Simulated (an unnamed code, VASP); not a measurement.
## Two plane-wave programs on Be2C

```
C Be
1.0
     0.00000    2.17934    2.17934
     2.17934    0.00000    2.17934
     2.17934    2.17934    0.00000
C Be
1 2
Direct
  0.00000 0.00000 0.00000
  0.75000 0.75000 0.75000
  0.25000 0.25000 0.25000
```

Alike in both runs: task single point; functional LDA; k mesh 11 × 11 × 11; occupations fermi-dirac, width 0.05 eV; no spin polarisation.

```csv
,VASP,unnamed code
version,VASP 6.6.1,unnamed code
potentials or method,"VASP PAW LDA potentials, release 64 (C, Be)",unnamed-code PAW
plane-wave cutoff (eV),600,420
valence electrons in the cell,8,8
```

VASP gave:

```
gap on the k mesh at the Fermi level (eV) : 1.26
least direct gap on the mesh (eV)         : 3.99
pressure (GPa)                            : -11.8
```

Task: Which values does the unnamed code return?

Result: gap on the k mesh at the Fermi level (eV): 1.27; least direct gap on the mesh (eV): 3.99; pressure (GPa): -12.2.

LDA's correlation is that of Perdew and Zunger in VASP and of Perdew and Wang (1992) in the unnamed code.

Noted on the unnamed code's run: odd divisions of the mesh miss points on the zone boundary, where band edges often lie, so the gap on the mesh can be too wide.

Time and hardware:

|  | VASP | unnamed code |
| --- | --- | --- |
| wall time | not given | 0.44 s |
| run on | 1 core | 2 threads |
| processor | Intel Xeon 8259CL | AMD EPYC 7B13 (Zen 3) |
| launch command | `mpirun -np 1 vasp_std > vasp.out` | `dft run input.yaml --threads 2 --pin off --max-ram 5632MiB --backend cpu --events-out ev --progress --plain --runs-dir out` |

Each time is that of a single run on a host shared with other jobs, which can slow it. A run may also have computed things that aren't shown. The unnamed code was a development build.
